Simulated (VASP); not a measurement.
Crystal: Fe.

```
CELL_PARAMETERS angstrom
-1.36502 1.36502 1.36502
1.36502 -1.36502 1.36502
1.36502 1.36502 -1.36502
ATOMIC_POSITIONS crystal
Fe 0.00000 0.00000 0.00000
```

Base run:

```yaml
Program: VASP 6.6.1
Functional: r2SCAN
Potentials_or_basis: VASP PAW PBE potentials, release 64 (Fe)
Cutoff: 660 eV
k_mesh: 16 × 16 × 16
Occupations: gaussian, width 1 eV
Spin: no spin polarisation
```

Its results: band gap on the k mesh zero (bands 4 and 5 overlap by 2.14 eV); pressure 9.5 GPa.

Q: The run is repeated on the same cell with these changes: occupations from gaussian, width 1 eV to fermi-dirac, width 1 eV. What comes out?

A: Band gap on the k mesh zero (bands 4 and 5 overlap by 2.19 eV); pressure 35.3 GPa.

Caveats: the cell stands under pressure; so wide a smearing shifts energies and pressures; the PAW data sets were made with another functional, which shifts forces and pressure a little; the run has no spin polarisation.

Run times: of two timed runs behind this (r2SCAN single point), the shorter took 30 s of wall time and the longer 34 s, on one MPI rank of Intel Xeon 8481C. Launch command: `mpirun -np 1 vasp_std > vasp.out`. The hosts were shared with other jobs, which can slow a run.
